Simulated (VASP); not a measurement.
SiO2, 12 atoms in the cell. The typed cell holds 12 atoms: a = 8.978 Å, b = 7.939 Å, c = 5.205 Å, α = 82.43°, β = 60.66°, γ = 36.65°.  This cell differs from its parent crystal: biaxial strain in the a-b plane: +3.0 %, then relaxed in part.

| Item | Value |
| --- | --- |
| Program | VASP 6.6.1 |
| Task | single point |
| Functional | LDA |
| Potentials or basis | VASP PAW LDA potentials, release 64 (Si, O) |
| Cutoff | 520 eV |
| k mesh | 6 × 6 × 6 |
| Occupations | gaussian, width 0.02 eV |
| Spin | no spin polarisation |
| Dipole correction | no |
| Further INCAR settings | ALGO = Normal; EDIFF = 1e-06; NBANDS = 44 |

Potentials or basis: VASP PAW LDA potentials, release 64 (Si, O).

Run with:

```bash
$ cat potpaw_LDA.64/Si/POTCAR potpaw_LDA.64/O/POTCAR > POTCAR
$ mpirun -np 1 vasp_std > vasp.out
```

Hardware: 1 thread of Oxide Virtual Turin-like Processor, on a shared host.

Task: How long does it take, and how much memory?

Result: It took 21 min on 1 thread of Oxide Virtual Turin-like Processor, with other jobs on the host, peak memory 0.66 GiB. Counts: scf iterations 14, k points 112.
